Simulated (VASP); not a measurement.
# Te3Pt2Se (P4/mmm) in VASP: notebook

Runs on Te3Pt2Se. Level: PBE. Tasks: single point.

Everything below comes from runs of VASP 6.6.1. Logs are shortened: lines on timing, memory, paths and dates and some standing lists are left out, and cuts for length are marked.

### 1 The cell of the first run

The structure is tetragonal, space group P4/mmm (No. 123). The conventional cell has a = 3.472 Å, b = 3.472 Å, c = 10.892 Å, α = 90.00°, β = 90.00°, γ = 90.00°. Within 3.9 Å of Te (site symmetry 4mm) lie 4 Pt at 2.94 Å and 4 Se at 3.25 Å and 5 Te at 3.32 to 3.47 Å. Te (site symmetry 4/mmm) has 8 Pt at 2.99 Å and 6 Te at 3.32 to 3.47 Å within 3.9 Å. Pt (site symmetry 4mm) has 8 Te at 2.94 to 2.99 Å and 5 Pt at 3.40 to 3.47 Å and 1 Se at 3.74 Å within 3.9 Å. Within 4.3 Å of Se (site symmetry 4/mmm) lie 8 Te at 3.25 Å and 4 Se at 3.47 Å and 2 Pt at 3.74 Å.

The cell was generated, and may not be a known phase.

### 2 Single point, PBE, collinear spin

Input file INCAR:

```
SYSTEM = Te3Pt2Se
PREC = Accurate ; ENCUT = 500
EDIFF = 1E-6 ; ISMEAR = 0
SIGMA = 0.1 ; LREAL = .False.
LASPH = .True. ; NELM = 200
ALGO = Normal ; ISIF = 2
LWAVE = .False. ; LCHARG = .False.
ISPIN = 2 ; MAGMOM = 0 0 0 1 1 0
LORBIT = 11 ; LMAXMIX = 4
GGA = PE ; NBANDS = 35
GGA_COMPAT = .False.
```

Input file KPOINTS:

```
Automatic mesh
0
Gamma
  6 6 2
  0 0 0
```

Input file POSCAR:

```
Te3Pt2Se
1.0
    3.4722418078      0.0000000000      0.0000000000
    0.0000000000      3.4722418078      0.0000000000
    0.0000000000      0.0000000000     10.8920015547
Te Pt Se
3 2 1
Direct
    0.5000000000      0.5000000000      0.1949270733
    0.5000000000      0.5000000000      0.5000000000
    0.5000000000      0.5000000000      0.8050729267
    0.0000000000      0.0000000000      0.3436978206
    0.0000000000      0.0000000000      0.6563021794
    0.0000000000      0.0000000000      0.0000000000
```

Potentials or basis: VASP PAW PBE potentials, release 64 (Te, Pt, Se).

Launch:

```console
cat potpaw_PBE.64/Te/POTCAR potpaw_PBE.64/Pt/POTCAR potpaw_PBE.64/Se/POTCAR > POTCAR
mpirun -np 1 vasp_std > vasp.out
```

OUTCAR:

```text
SYSTEM = Te3Pt2Se
   PREC = Accurate
   ENCUT = 500
   EDIFF = 1E-6
   ISMEAR = 0
   LREAL = .False.
   LASPH = .True.
   NELM = 200
   ISIF = 2
   ISPIN = 2
   LORBIT = 11
   GGA = PE

 ion  position               nearest neighbor table
   1  0.500  0.500  0.195-   4 2.94   4 2.94   4 2.94   4 2.94   2 3.32
   2  0.500  0.500  0.500-   4 2.99   5 2.99   4 2.99   5 2.99   4 2.99   5 2.99   4 2.99   5 2.99
                             1 3.32   3 3.32
   3  0.500  0.500  0.805-   5 2.94   5 2.94   5 2.94   5 2.94   2 3.32
   4  0.000  0.000  0.344-   1 2.94   1 2.94   1 2.94   1 2.94   2 2.99   2 2.99   2 2.99   2 2.99
                             5 3.40
   5  0.000  0.000  0.656-   3 2.94   3 2.94   3 2.94   3 2.94   2 2.99   2 2.99   2 2.99   2 2.99
                             4 3.40
   6  0.000  0.000  0.000-

  LATTYP: Found a simple tetragonal cell.
 ALAT       =     3.4722418078
 C/A-ratio  =     3.1368787537

  Lattice vectors:

 A1 = (   3.4722418078,   0.0000000000,   0.0000000000)
 A2 = (   0.0000000000,   3.4722418078,   0.0000000000)
 A3 = (   0.0000000000,   0.0000000000,  10.8920015547)

Analysis of symmetry for initial positions (statically):
=====================================================================
 Subroutine PRICEL returns:
 Original cell was already a primitive cell.

 Routine SETGRP: Setting up the symmetry group for a
 simple tetragonal supercell.

 Subroutine GETGRP returns: Found 16 space group operations
 (whereof 16 operations were pure point group operations)
 out of a pool of 16 trial point group operations.

The static configuration has the point symmetry D_4h.

Analysis of symmetry for dynamics (positions and initial velocities):
=====================================================================
 Subroutine PRICEL returns:
 Original cell was already a primitive cell.

 Routine SETGRP: Setting up the symmetry group for a
 simple tetragonal supercell.

 Subroutine GETGRP returns: Found 16 space group operations
 (whereof 16 operations were pure point group operations)
 out of a pool of 16 trial point group operations.

The dynamic configuration has the point symmetry D_4h.

Analysis of structural, dynamic, and magnetic symmetry:
=====================================================================
 Subroutine PRICEL returns:
 Original cell was already a primitive cell.

 Routine SETGRP: Setting up the symmetry group for a
 simple tetragonal supercell.

 Subroutine GETGRP returns: Found 16 space group operations
 (whereof 16 operations were pure point group operations)
 out of a pool of 16 trial point group operations.

The overall configuration has the point symmetry D_4h.

 Subroutine INISYM returns: Found 16 space group operations
 (whereof 16 operations are pure point group operations),
 and found     1 'primitive' translations

----------------------------------------------------------------------------------------

                                     Primitive cell

  volume of cell :     131.3190

  direct lattice vectors                    reciprocal lattice vectors
     3.472241808  0.000000000  0.000000000     0.287998376  0.000000000  0.000000000
     0.000000000  3.472241808  0.000000000     0.000000000  0.287998376  0.000000000
     0.000000000  0.000000000 10.892001555     0.000000000  0.000000000  0.091810490

  length of vectors
     3.472241808  3.472241808 10.892001555     0.287998376  0.287998376  0.091810490

  position of ions in fractional coordinates (direct lattice)
     0.500000000  0.500000000  0.194927073
     0.500000000  0.500000000  0.500000000
     0.500000000  0.500000000  0.805072927
     0.000000000  0.000000000  0.343697821
     0.000000000  0.000000000  0.656302179
     0.000000000  0.000000000  0.000000000

  ion indices of the primitive-cell ions
   primitive index   ion index
                 1           1
                 2           2
                 3           3
                 4           4
                 5           5
                 6           6

----------------------------------------------------------------------------------------

 KPOINTS: Automatic mesh

Automatic generation of k-mesh.
 Grid dimensions read from file:
 generate k-points for:    6    6    2

 Generating k-lattice:

  Cartesian coordinates                     Fractional coordinates (reciprocal lattice)
     0.047999729  0.000000000  0.000000000     0.166666667  0.000000000  0.000000000
     0.000000000  0.047999729  0.000000000     0.000000000  0.166666667  0.000000000
     0.000000000  0.000000000  0.045905245     0.000000000  0.000000000  0.500000000

  Length of vectors
     0.047999729  0.047999729  0.045905245

  Shift w.r.t. Gamma in fractional coordinates (k-lattice)
     0.000000000  0.000000000  0.000000000

 Subroutine IBZKPT returns following result:
 ===========================================

 Found     20 irreducible k-points:

 Following reciprocal coordinates:
            Coordinates               Weight
  0.000000  0.000000  0.000000      1.000000
  0.166667  0.000000  0.000000      4.000000
  0.333333  0.000000  0.000000      4.000000
  0.500000  0.000000  0.000000      2.000000
  0.166667  0.166667  0.000000      4.000000
  0.333333  0.166667  0.000000      8.000000
[... 12 lines left out ...]
  0.500000  0.333333  0.500000      4.000000
  0.500000  0.500000  0.500000      1.000000
   k-points           NKPTS =     20   k-points in BZ     NKDIM =     20   number of bands    NBANDS=     35
   number of dos      NEDOS =    301   number of ions     NIONS =      6
   total plane-waves  NPLWV =  62720
   dimension x,y,z NGX =    28 NGY =   28 NGZ =   80
   dimension x,y,z NGXF=    56 NGYF=   56 NGZF=  160
   ions per type =               3   2   1
   NGX,Y,Z   is equivalent  to a cutoff of  13.41, 13.41, 12.21 a.u.
   NGXF,Y,Z  is equivalent  to a cutoff of  26.81, 26.81, 24.42 a.u.
 SYSTEM =  Te3Pt2Se
   PREC   = accura    normal or accurate (medium, high low for compatibility)
   ISTART =      0    job   : 0-new  1-cont  2-samecut
   ICHARG =      2    charge: 1-file 2-atom 10-const
   ISPIN  =      2    spin polarized calculation?
   LNONCOLLINEAR =      F non collinear calculations
   LSORBIT =      F    spin-orbit coupling
   LASPH  =      T    aspherical Exc in radial PAW
   ENCUT  =  500.0 eV  36.75 Ry    6.06 a.u.   6.33  6.33 19.86*2*pi/ulx,y,z
   NELM   =    200;   NELMIN=  2; NELMDL= -5     # of ELM steps
   EDIFF  = 0.1E-05   stopping-criterion for ELM
   LREAL  =      F    real-space projection
[... 7 lines left out ...]
   TEBEG  =    0.0;   TEEND  =   0.0 temperature during run
   PSTRESS=    0.0 pullay stress
   NELECT =      44.0000    total number of electrons
   NUPDOWN=      -1.0000    fix difference up-down
   EMIN   =  10.00;   EMAX   =-10.00  energy-range for DOS
   EFERMI =   0.00;   METHOD = LEGACY
   ISMEAR =     0;   SIGMA  =   0.10  broadening in eV -4-tet -1-fermi 0-gaus
   EFERMI_NEDOS =   21; number of points for ismear=-14 and -15
   IALGO  =     38    algorithm
   IMIX   =      4    mixing-type and parameters
     AMIX     =   0.40;   BMIX     =  1.00
     AMIX_MAG =   1.60;   BMIX_MAG =  1.00
  volume/ion in A,a.u.               =      21.89       147.70
  Fermi-wavevector in a.u.,A,eV,Ry     =   1.137059  2.148731 17.591030  1.292904
  Thomas-Fermi vector in A             =   2.273765
   LORBIT       =     11    0 simple, 1 ext, 2 COOP (PROOUT), +10 PAW based schemes
   GGA     = PE    functional components
   LHFCALC =     F    Hartree Fock is set to
   AEXX    =    0.0000 exact exchange contribution
   IVDW    =     0    specifies the selected vdW correction
   LEPSILON=     F    determine dielectric tensor
   LRPA    =     F    only Hartree local field effects (RPA)
 spin polarized calculation
 Gauss-broadening in eV      SIGMA  =   0.10
  energy-cutoff  :      500.00
  volume of cell :      131.32
 maximum number of plane-waves:      3368
 NGX is ok and might be reduce to    28

 number of electron      43.9999996 magnetization      -0.0114134

 number of electron      43.9999996 magnetization       0.0005979

 Free energy of the ion-electron system (eV)
  ---------------------------------------------------
  ext. energy  EPLUGINS =         0.00000000
  ---------------------------------------------------
  free energy    TOTEN  =       -23.76603651 eV

  energy without entropy =      -23.75817355  energy(sigma->0) =      -23.76210503

 E-fermi :   8.9640     XC(G=0): -11.1126

 val. band max:        8.9393044554   @ k =   0.3333   0.0000   0.0000
 cond. band min:       8.9927569764   @ k =   0.0000   0.0000   0.0000
 fundamental gap:      0.0534525209
 Fermi energy:         8.9639908960

 spin component 1

 k-point     1 :       0.0000    0.0000    0.0000
  band No.  band energies     occupation
      1      -5.6255      1.00000
      2      -4.6764      1.00000
      3      -4.3126      1.00000
      4      -2.3900      1.00000
      5       1.5749      1.00000
      6       4.3223      1.00000
[... 26 lines left out ...]
     33      15.4113      0.00000
     34      16.4660      0.00000

 k-point     2 :       0.1667    0.0000    0.0000
  band No.  band energies     occupation
      1      -5.3353      1.00000
      2      -4.4375      1.00000
      3      -4.0484      1.00000
      4      -2.3545      1.00000
      5       1.9291      1.00000
      6       4.0054      1.00000
[... 26 lines left out ...]
     33      16.7863      0.00000
     34      16.8995      0.00000
[... 627 lines left out ...]
     33      15.6166      0.00000
     34      16.5004      0.00000

 k-point    20 :       0.5000    0.5000    0.5000
  band No.  band energies     occupation
      1      -2.8893      1.00000
      2      -2.8339      1.00000
      3      -2.0310      1.00000
      4      -1.1816      1.00000
      5       2.6629      1.00000
      6       2.6629      1.00000
[... 26 lines left out ...]
     33      14.1822      0.00000
     34      14.9738      0.00000
 Fermi energy:         8.9639908960

 spin component 2

 k-point     1 :       0.0000    0.0000    0.0000
  band No.  band energies     occupation
      1      -5.6255      1.00000
      2      -4.6761      1.00000
      3      -4.3126      1.00000
      4      -2.3900      1.00000
      5       1.5752      1.00000
      6       4.3225      1.00000
[... 26 lines left out ...]
     33      15.4115      0.00000
     34      16.4663      0.00000

 k-point     2 :       0.1667    0.0000    0.0000
  band No.  band energies     occupation
      1      -5.3353      1.00000
      2      -4.4372      1.00000
      3      -4.0484      1.00000
      4      -2.3545      1.00000
      5       1.9293      1.00000
      6       4.0056      1.00000
[... 26 lines left out ...]
     33      16.7865      0.00000
     34      16.9001      0.00000
[... 627 lines left out ...]
     33      15.6168      0.00000
     34      16.5005      0.00000

 k-point    20 :       0.5000    0.5000    0.5000
  band No.  band energies     occupation
      1      -2.8896      1.00000
      2      -2.8336      1.00000
      3      -2.0310      1.00000
      4      -1.1815      1.00000
      5       2.6633      1.00000
      6       2.6633      1.00000
[... 26 lines left out ...]
     33      14.1823      0.00000
     34      14.9739      0.00000
 [bands above 34 left out]

------------------------ aborting loop because EDIFF is reached ----------------------------------------

  FORCE on cell =-STRESS in cart. coord.  units (eV):
  Direction    XX          YY          ZZ          XY          YZ          ZX
  --------------------------------------------------------------------------------------
  -------------------------------------------------------------------------------------
  Total       -0.1056071     -0.1056071     -0.2481573      0.0000000      0.0000000      0.0000000
  in kB       -1.2884754     -1.2884754     -3.0276803      0.0000000      0.0000000      0.0000000
  external PRESSURE =      -1.8682104 kB  Pullay stress =       0.0000000 kB

 VOLUME and BASIS-vectors are now :
 -----------------------------------------------------------------------------
  energy-cutoff  :      500.00
  volume of cell :      131.32
      direct lattice vectors                 reciprocal lattice vectors
     3.472241808  0.000000000  0.000000000     0.287998376  0.000000000  0.000000000
     0.000000000  3.472241808  0.000000000     0.000000000  0.287998376  0.000000000
     0.000000000  0.000000000 10.892001555     0.000000000  0.000000000  0.091810490

 POSITION                                       TOTAL-FORCE (eV/Angst)
 -----------------------------------------------------------------------------------
      1.73612      1.73612      2.12315         0.000000     -0.000000      0.002841
      1.73612      1.73612      5.44600        -0.000000      0.000000      0.000000
      1.73612      1.73612      8.76886        -0.000000     -0.000000     -0.002841
      0.00000      0.00000      3.74356         0.000000      0.000000      0.012337
      0.00000      0.00000      7.14844        -0.000000      0.000000     -0.012337
      0.00000      0.00000      0.00000        -0.000000      0.000000      0.000000
 -----------------------------------------------------------------------------------
    total drift:                               -0.000000      0.000000      0.000000

  FREE ENERGIE OF THE ION-ELECTRON SYSTEM (eV)
  ---------------------------------------------------
  free  energy   TOTEN  =       -23.7660365061 eV

  energy  without entropy=      -23.7581735459  energy(sigma->0) =      -23.76210503

 total charge

# of ion       s       p       d       tot
------------------------------------------
    1        1.462   1.663   0.075   3.200
    2        1.462   1.671   0.101   3.234
    3        1.462   1.663   0.075   3.200
    4        0.556   0.375   8.178   9.109
    5        0.556   0.375   8.178   9.109
    6        1.515   2.152   0.029   3.696
--------------------------------------------------
tot          7.012   7.899  16.637  31.548

 magnetization (x)

# of ion       s       p       d       tot
------------------------------------------
    1        0.000  -0.000   0.000  -0.000
    2       -0.000   0.000   0.000   0.000
    3        0.000  -0.000   0.000  -0.000
    4        0.000   0.000  -0.000   0.000
    5        0.000   0.000  -0.000   0.000
    6       -0.000  -0.000  -0.000  -0.000
--------------------------------------------------
tot          0.000  -0.000  -0.000  -0.000
```

Run time: 6.3 min. Hardware: 1 thread of Oxide Virtual Turin-like, shared host; peak memory 0.33 GiB.

What came out:

```
Free energy                                           : -23.7660 eV
Pressure                                              : -0.2 GPa
Largest force                                         : 0.012 eV/Å
Band gap on the k mesh                                : zero (filled and empty bands overlap)
Net moment                                            : 0.00 μB per cell
Valence electrons inside the program's atomic spheres : Te 3.20, 3.23 (each value once); Pt 9.11; Se 3.70
```

Forces on the atoms (eV/Å):
```
Te   0.000  0.000  0.003
Te   0.000  0.000  0.000
Te   0.000  0.000 -0.003
Pt   0.000  0.000  0.012
Pt   0.000  0.000 -0.012
Se   0.000  0.000  0.000
```

Caveat: spin-orbit coupling is left out, which moves the levels of the heavy elements.

[end of part 1 of 2]

The gap in the log of VASP goes by the Fermi energy; the results here count the filled bands.